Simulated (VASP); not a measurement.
# GaSb (F-43m) in VASP: single point with r2SCAN

Aim: the single point of GaSb with r2SCAN.

Everything below comes from runs of VASP 6.6.1. Logs are shortened: lines on timing, memory, paths and dates and some standing lists are left out, and cuts for length are marked.

**1. The cell of the first run**

Symmetry: F-43m, No. 216, cubic system. The conventional cell has a = 6.113 Å, b = 6.113 Å, c = 6.113 Å, α = 90.00°, β = 90.00°, γ = 90.00°. Within 3.5 Å of Ga (site symmetry -43m) lie 4 Sb at 2.65 Å. Sb (site symmetry -43m) has 4 Ga at 2.65 Å within 3.5 Å.

**2. Single point, r2SCAN**

POSCAR

```
GaSb
1.0
    0.0000000000      3.0566970000      3.0566970000
    3.0566970000      0.0000000000      3.0566970000
    3.0566970000      3.0566970000      0.0000000000
Ga Sb
1 1
Direct
    0.0000000000      0.0000000000      0.0000000000
    0.2500000000      0.2500000000      0.2500000000
```

INCAR.step1

```
SYSTEM = GaSb
ALGO = Normal
EDIFF = 1E-5
ENCUT = 550
GGA = PE
GGA_COMPAT = .False.
ISMEAR = -1
LASPH = .True.
LCHARG = .False.
LREAL = .False.
LWAVE = .True.
NBANDS = 16
NELM = 120
PREC = Accurate
SIGMA = 0.05
```

INCAR.step2

```
SYSTEM = GaSb
ALGO = Normal
EDIFF = 1E-6
ENCUT = 550
GGA_COMPAT = .False.
ISIF = 2
ISMEAR = -1
ISTART = 1
LASPH = .True.
LCHARG = .False.
LMIXTAU = .True.
LREAL = .False.
LWAVE = .False.
METAGGA = R2SCAN
NBANDS = 16
NELM = 120
PREC = Accurate
SIGMA = 0.05
```

KPOINTS

```
k-points
0
Gamma
  7 7 7
  0 0 0
```

Potentials or basis: VASP PAW PBE potentials, release 64 (Ga_d, Sb).

Run with:

```sh
$ cat potpaw_PBE.64/Ga_d/POTCAR potpaw_PBE.64/Sb/POTCAR > POTCAR
$ cp INCAR.step1 INCAR
$ mpirun -np 1 vasp_std > vasp.out
$ cp INCAR.step2 INCAR
$ mpirun -np 1 vasp_std > vasp.out
```

OUTCAR:

```text
SYSTEM = GaSb
   EDIFF = 1E-6
   ENCUT = 550
   ISIF = 2
   ISMEAR = -1
   ISTART = 1
   LASPH = .True.
   LREAL = .False.
   METAGGA = R2SCAN
   NELM = 120
   PREC = Accurate

 ion  position               nearest neighbor table
   1  0.000  0.000  0.000-   2 2.65   2 2.65   2 2.65   2 2.65
   2  0.250  0.250  0.250-   1 2.65   1 2.65   1 2.65   1 2.65

  LATTYP: Found a face centered cubic cell.
 ALAT       =     6.1133940000

  Lattice vectors:

 A1 = (   0.0000000000,   3.0566970000,   3.0566970000)
 A2 = (   3.0566970000,   0.0000000000,   3.0566970000)
 A3 = (   3.0566970000,   3.0566970000,   0.0000000000)

Analysis of symmetry for initial positions (statically):
=====================================================================
 Subroutine PRICEL returns:
 Original cell was already a primitive cell.

 Routine SETGRP: Setting up the symmetry group for a
 face centered cubic supercell.

 Subroutine GETGRP returns: Found 24 space group operations
 (whereof 24 operations were pure point group operations)
 out of a pool of 48 trial point group operations.

The static configuration has the point symmetry T_d .

Analysis of symmetry for dynamics (positions and initial velocities):
=====================================================================
 Subroutine PRICEL returns:
 Original cell was already a primitive cell.

 Routine SETGRP: Setting up the symmetry group for a
 face centered cubic supercell.

 Subroutine GETGRP returns: Found 24 space group operations
 (whereof 24 operations were pure point group operations)
 out of a pool of 48 trial point group operations.

The dynamic configuration has the point symmetry T_d .

 Subroutine INISYM returns: Found 24 space group operations
 (whereof 24 operations are pure point group operations),
 and found     1 'primitive' translations

----------------------------------------------------------------------------------------

                                     Primitive cell

  volume of cell :      57.1199

  direct lattice vectors                    reciprocal lattice vectors
     0.000000000  3.056697000  3.056697000    -0.163575258  0.163575258  0.163575258
     3.056697000  0.000000000  3.056697000     0.163575258 -0.163575258  0.163575258
     3.056697000  3.056697000  0.000000000     0.163575258  0.163575258 -0.163575258

  length of vectors
     4.322822353  4.322822353  4.322822353     0.283320657  0.283320657  0.283320657

  position of ions in fractional coordinates (direct lattice)
     0.000000000  0.000000000  0.000000000
     0.250000000  0.250000000  0.250000000

  ion indices of the primitive-cell ions
   primitive index   ion index
                 1           1
                 2           2

----------------------------------------------------------------------------------------

 KPOINTS: k-points

Automatic generation of k-mesh.
 Grid dimensions read from file:
 generate k-points for:    7    7    7

 Generating k-lattice:

  Cartesian coordinates                     Fractional coordinates (reciprocal lattice)
    -0.023367894  0.023367894  0.023367894     0.142857143  0.000000000  0.000000000
     0.023367894 -0.023367894  0.023367894     0.000000000  0.142857143  0.000000000
     0.023367894  0.023367894 -0.023367894     0.000000000  0.000000000  0.142857143

  Length of vectors
     0.040474380  0.040474380  0.040474380

  Shift w.r.t. Gamma in fractional coordinates (k-lattice)
     0.000000000  0.000000000  0.000000000

 Subroutine IBZKPT returns following result:
 ===========================================

 Found     20 irreducible k-points:

 Following reciprocal coordinates:
            Coordinates               Weight
  0.000000  0.000000  0.000000      1.000000
  0.142857  0.000000  0.000000      8.000000
  0.285714  0.000000  0.000000      8.000000
  0.428571  0.000000  0.000000      8.000000
  0.142857  0.142857  0.000000      6.000000
  0.285714  0.142857  0.000000     24.000000
[... 12 lines left out ...]
 -0.428571  0.428571  0.142857     24.000000
 -0.285714  0.428571  0.142857     24.000000
   k-points           NKPTS =     20   k-points in BZ     NKDIM =     20   number of bands    NBANDS=     16
   number of dos      NEDOS =    301   number of ions     NIONS =      2
   total plane-waves  NPLWV =  46656
   dimension x,y,z NGX =    36 NGY =   36 NGZ =   36
   dimension x,y,z NGXF=    72 NGYF=   72 NGZF=   72
   ions per type =               1   1
   NGX,Y,Z   is equivalent  to a cutoff of  13.84, 13.84, 13.84 a.u.
   NGXF,Y,Z  is equivalent  to a cutoff of  27.69, 27.69, 27.69 a.u.
 SYSTEM =  GaSb
   PREC   = accura    normal or accurate (medium, high low for compatibility)
   ISTART =      1    job   : 0-new  1-cont  2-samecut
   ICHARG =      0    charge: 1-file 2-atom 10-const
   ISPIN  =      1    spin polarized calculation?
   LNONCOLLINEAR =      F non collinear calculations
   LSORBIT =      F    spin-orbit coupling
   LASPH  =      T    aspherical Exc in radial PAW
   ENCUT  =  550.0 eV  40.42 Ry    6.36 a.u.   8.27  8.27  8.27*2*pi/ulx,y,z
   NELM   =    120;   NELMIN=  2; NELMDL=  0     # of ELM steps
   EDIFF  = 0.1E-05   stopping-criterion for ELM
   LREAL  =      F    real-space projection
   EDIFFG = 0.1E-04   stopping-criterion for IOM
   NSW    =      0    number of steps for IOM
   IBRION =     -1    ionic relax: 0-MD 1-quasi-New 2-CG
   NFREE  =      0    steps in history (QN), initial steepest desc. (CG)
   ISIF   =      2    stress and relaxation
   ISYM   =      2    0-nonsym 1-usesym 2-fastsym
   POTIM  = 0.5000    time-step for ionic-motion
   TEBEG  =    0.0;   TEEND  =   0.0 temperature during run
   PSTRESS=    0.0 pullay stress
   NELECT =      18.0000    total number of electrons
   NUPDOWN=      -1.0000    fix difference up-down
   EMIN   =  10.00;   EMAX   =-10.00  energy-range for DOS
   EFERMI =   0.00;   METHOD = LEGACY
   ISMEAR =    -1;   SIGMA  =   0.05  broadening in eV -4-tet -1-fermi 0-gaus
   EFERMI_NEDOS =   21; number of points for ismear=-14 and -15
   IALGO  =     38    algorithm
   IMIX   =      4    mixing-type and parameters
     AMIX     =   0.40;   BMIX     =  1.00
     AMIX_MAG =   1.60;   BMIX_MAG =  1.00
  volume/ion in A,a.u.               =      28.56       192.73
  Fermi-wavevector in a.u.,A,eV,Ry     =   1.114046  2.105242 16.886182  1.241099
  Thomas-Fermi vector in A             =   2.250637
   LORBIT       =      0    0 simple, 1 ext, 2 COOP (PROOUT), +10 PAW based schemes
   METAGGA = R2SCAN    functional components
   LHFCALC =     F    Hartree Fock is set to
   AEXX    =    0.0000 exact exchange contribution
   IVDW    =     0    specifies the selected vdW correction
   LEPSILON=     F    determine dielectric tensor
   LRPA    =     F    only Hartree local field effects (RPA)
 non-spin polarized calculation
  energy-cutoff  :      550.00
  volume of cell :       57.12
 maximum number of plane-waves:      1691
 NGX is ok and might be reduce to    36

 number of electron      18.0000006 magnetization

 Free energy of the ion-electron system (eV)
  ---------------------------------------------------
  ext. energy  EPLUGINS =         0.00000000
  ---------------------------------------------------
  free energy    TOTEN  =       -37.59328407 eV

  energy without entropy =      -37.59322774  energy(sigma->0) =      -37.59325591

 E-fermi :   4.9709     XC(G=0):  -9.7306

 val. band max:        4.7109682369   @ k =   0.0000   0.0000   0.0000
 cond. band min:       5.1771706222   @ k =   0.0000   0.0000   0.0000
 fundamental gap:      0.4662023853
 Fermi energy:         4.9708547124

 k-point     1 :       0.0000    0.0000    0.0000
  band No.  band energies     occupation
      1     -10.7948      2.00000
      2     -10.7948      2.00000
      3     -10.7948      2.00000
      4     -10.7376      2.00000
      5     -10.7376      2.00000
      6      -7.2370      2.00000
[... 8 lines left out ...]
     15      13.7329      0.00000
     16      13.7329      0.00000

 k-point     2 :       0.1429    0.0000    0.0000
  band No.  band energies     occupation
      1     -10.8007      2.00000
      2     -10.7922      2.00000
      3     -10.7922      2.00000
      4     -10.7379      2.00000
      5     -10.7379      2.00000
      6      -7.0164      2.00000
[... 8 lines left out ...]
     15      12.8559      0.00000
     16      12.8559      0.00000

 k-point     3 :       0.2857    0.0000    0.0000
  band No.  band energies     occupation
      1     -10.8135      2.00000
      2     -10.7870      2.00000
      3     -10.7870      2.00000
      4     -10.7380      2.00000
      5     -10.7380      2.00000
      6      -6.4015      2.00000
[... 8 lines left out ...]
     15      12.9105      0.00000
     16      12.9105      0.00000

 k-point     4 :       0.4286    0.0000    0.0000
  band No.  band energies     occupation
      1     -10.8235      2.00000
      2     -10.7833      2.00000
      3     -10.7833      2.00000
      4     -10.7375      2.00000
      5     -10.7375      2.00000
      6      -5.6602      2.00000
[... 8 lines left out ...]
     15      14.4603      0.00000
     16      14.4603      0.00000
[... 248 lines left out ...]
 k-point    18 :      -0.4286    0.2857    0.1429
  band No.  band energies     occupation
      1     -10.8312      2.00000
      2     -10.7788      2.00000
      3     -10.7752      2.00000
      4     -10.7421      2.00000
      5     -10.7370      2.00000
      6      -5.1699      2.00000
[... 8 lines left out ...]
     15      14.6073      0.00000
     16      15.6483      0.00000

 k-point    19 :      -0.4286    0.4286    0.1429
  band No.  band energies     occupation
      1     -10.8379      2.00000
      2     -10.7737      2.00000
      3     -10.7702      2.00000
      4     -10.7465      2.00000
      5     -10.7350      2.00000
      6      -4.8332      2.00000
[... 8 lines left out ...]
     15      15.3176      0.00000
     16      16.7858      0.00000

 k-point    20 :      -0.2857    0.4286    0.1429
  band No.  band energies     occupation
      1     -10.8360      2.00000
      2     -10.7761      2.00000
      3     -10.7706      2.00000
      4     -10.7440      2.00000
      5     -10.7369      2.00000
      6      -4.6763      2.00000
[... 8 lines left out ...]
     15      14.9155      0.00000
     16      17.0936      0.00000

------------------------ aborting loop because EDIFF is reached ----------------------------------------

  FORCE on cell =-STRESS in cart. coord.  units (eV):
  Direction    XX          YY          ZZ          XY          YZ          ZX
  --------------------------------------------------------------------------------------
  -------------------------------------------------------------------------------------
  Total        0.2026451      0.2026451      0.2026451      0.0000000      0.0000000     -0.0000000
  in kB        5.6840726      5.6840726      5.6840726      0.0000000      0.0000000     -0.0000000
  external PRESSURE =       5.6840726 kB  Pullay stress =       0.0000000 kB

 VOLUME and BASIS-vectors are now :
 -----------------------------------------------------------------------------
  energy-cutoff  :      550.00
  volume of cell :       57.12
      direct lattice vectors                 reciprocal lattice vectors
     0.000000000  3.056697000  3.056697000    -0.163575258  0.163575258  0.163575258
     3.056697000  0.000000000  3.056697000     0.163575258 -0.163575258  0.163575258
     3.056697000  3.056697000  0.000000000     0.163575258  0.163575258 -0.163575258

 POSITION                                       TOTAL-FORCE (eV/Angst)
 -----------------------------------------------------------------------------------
      0.00000      0.00000      0.00000        -0.000000     -0.000000      0.000000
      1.52835      1.52835      1.52835         0.000000      0.000000     -0.000000
 -----------------------------------------------------------------------------------
    total drift:                                0.000000      0.000000     -0.000000

  FREE ENERGIE OF THE ION-ELECTRON SYSTEM (eV)
  ---------------------------------------------------
  free  energy   TOTEN  =       -37.5932840702 eV

  energy  without entropy=      -37.5932277438  energy(sigma->0) =      -37.59325591
```

Wall time 76 s (1 thread of Intel Xeon 8481C, shared host); peak memory 0.22 GiB.

Results:

| Property | Result |
| --- | --- |
| Free energy | -37.5933 eV |
| Pressure | 0.6 GPa |
| Band gap on the k mesh | 0.47 eV |

Caveat: semilocal functionals underestimate gaps, and a narrow one can read as zero; the PAW data sets were made with another functional, which shifts forces and pressure a little; spin-orbit coupling is left out, which moves the levels of the heavy elements; an odd mesh through Γ misses points on the zone boundary, where band edges can lie.
